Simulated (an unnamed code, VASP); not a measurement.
# N in VASP and in the unnamed code

```
N
1.0
     3.48384    0.00000    0.00000
    -1.74192    3.01710    0.00000
     0.00000    0.00000    5.65440
N
2
Cartesian
  0.0000 2.0114 1.4136
  1.7419 1.0057 4.2408
```

Change from the starting cell: strain -0.040 along x and y, -0.040 along z, atoms carried along.

Alike in both runs: task single point; functional r2SCAN; k mesh 6 × 6 × 4; occupations gaussian, width 0.05 eV; collinear spin.

|  | VASP | unnamed code |
| --- | --- | --- |
| version | VASP 6.6.1 | unnamed code |
| potentials or method | VASP PAW PBE potentials, release 64 (N) | scalar-relativistic, plane waves, PAW |
| plane-wave cutoff (eV) | 520 | 500 |
| valence electrons in the cell | 10 | 10 |

|  | VASP | unnamed code | unnamed code less VASP |
| --- | --- | --- | --- |
| gap on the k mesh at the Fermi level (eV) | 3.54 | 3.54 | -0.002 |
| least direct gap on the mesh (eV) | 3.54 | 3.54 | -0.002 |
| pressure (GPa) | 0.5 | 0.7 | +0.17 |
| net moment per atom (μB) | 3.00 | 3.00 | 0.000 |
| size of the moment on the site where the two differ most (μB) | 1.99 | 2.89 | +0.898 |

VASP's potentials were made for PBE, not for r2SCAN. Site moments also hang on the region over which each program counts them. The unnamed code's warnings: stability check not made.

How long it took:

- unnamed code: 10 s of wall time on 1 thread of an Arm Neoverse V1, started by `dft run input.yaml --threads 1 --pin off --max-ram 2560MiB --backend cpu --events-out ev --progress --plain --runs-dir out`.

Each time is that of a single run on a shared host, so it is rough. A run may also have computed things that aren't shown. The unnamed code was a development build. These times show the scale of the cost.
